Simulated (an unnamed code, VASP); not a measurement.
TlRuO3 in VASP and in the unnamed code

```
CELL_PARAMETERS angstrom
2.76510 4.78930 0.00000
-2.76510 4.78930 0.00000
0.00000 -3.19287 6.92501
ATOMIC_POSITIONS crystal
Tl 0.00000 0.00000 0.00000
Tl 0.21800 0.21800 0.65400
Tl 0.78200 0.78200 0.34600
Ru 0.50000 0.50000 0.50000
Ru 0.36700 0.36700 0.10100
Ru 0.63300 0.63300 0.89900
O 0.50000 0.50000 0.00000
O 0.00000 0.50000 0.00000
O 0.50000 0.00000 0.00000
O 0.73350 0.19950 0.66650
O 0.73350 0.73350 0.66650
O 0.19950 0.73350 0.66650
O 0.26650 0.80050 0.33350
O 0.80050 0.26650 0.33350
O 0.26650 0.26650 0.33350
```

Alike in both runs: task single point; functional LDA; k mesh 6 × 6 × 6; no spin polarisation.

|  | VASP | unnamed code |
| --- | --- | --- |
| version | VASP 6.6.1 | unnamed code |
| potentials or method | VASP PAW LDA potentials, release 64 (Tl_d, Ru_pv, O), cutoff 520 eV | PAW plane waves |
| occupations | fermi-dirac, width 0.1 eV | fermi-dirac |
| valence electrons in the cell | 135 | 141 |

|  | VASP | unnamed code | unnamed code less VASP |
| --- | --- | --- | --- |
| pressure (GPa) | 3.8 | 3.2 | -0.56 |
| rms of the force components (eV/Å) | 2.223 | 2.225 | +0.0024 |

LDA's correlation is that of Perdew and Zunger in VASP and of Perdew and Wang (1992) in the unnamed code. VASP's potentials hold 135 valence electrons a cell and the unnamed code's 141, so a difference there can come from the potentials and not from the codes. The unnamed code's warnings: structure snapped to symmetry.

Neither program's run includes spin-orbit coupling.
